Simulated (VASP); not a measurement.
Write the native input for VASP 6.6.1 that does the following.

```yaml
Task: single point
Functional: PBEsol
Potentials_or_basis: VASP PAW PBE potentials, release 64 (Ba_sv, F)
Cutoff: 520 eV
k_mesh: 5 × 5 × 5
Occupations: fermi-dirac, width 0.08 eV
Spin: no spin polarisation
Dipole_correction: no
Further_INCAR_settings: ALGO = Normal; EDIFF = 1e-06; NBANDS = 19
```

The structure of BaF2 lies in POSCAR:

```
BaF2
1.0
    0.0000000000      3.1000500000      3.1000500000
    3.1000500000      0.0000000000      3.1000500000
    3.1000500000      3.1000500000      0.0000000000
Ba F
1 2
Direct
    0.0025620555     -0.0028059225     -0.0025446364
    0.2245083144      0.2506649893      0.2651057241
    0.7342226738      0.7501388687      0.7723965742
```

The input as run:

INCAR

```
SYSTEM = BaF2
PREC = Accurate
ENCUT = 520
EDIFF = 1E-6
ISMEAR = -1
SIGMA = 0.08
LREAL = .FALSE.
LASPH = .TRUE.
NELM = 120
ALGO = Normal
ISIF = 2
LWAVE = .FALSE.
LCHARG = .FALSE.
GGA = PS
NBANDS = 19
GGA_COMPAT = .FALSE.
```

KPOINTS

```
regular mesh
0
G
  5 5 5
  0 0 0
```

Potentials or basis: VASP PAW PBE potentials, release 64 (Ba_sv, F).

Run with:

```sh
$ cat potpaw_PBE.64/Ba_sv/POTCAR potpaw_PBE.64/F/POTCAR > POTCAR
$ mpirun -np 1 vasp_std > vasp.out
```

It gave:

- Pressure: -0.4 GPa
- Largest force: 0.322 eV/Å
- Band gap on the k mesh: 6.62 eV (least direct gap 6.67 eV)

Caveat: the PAW data sets were made with another functional, which shifts forces and pressure a little; spin-orbit coupling is left out, which moves the levels of the heavy elements; an odd mesh through Γ misses points on the zone boundary, where band edges can lie.

Wall time 27 s on 1 thread of Intel(R) Xeon(R) 6975P-C (Granite Rapids), on a shared host, peak memory 0.24 GiB.
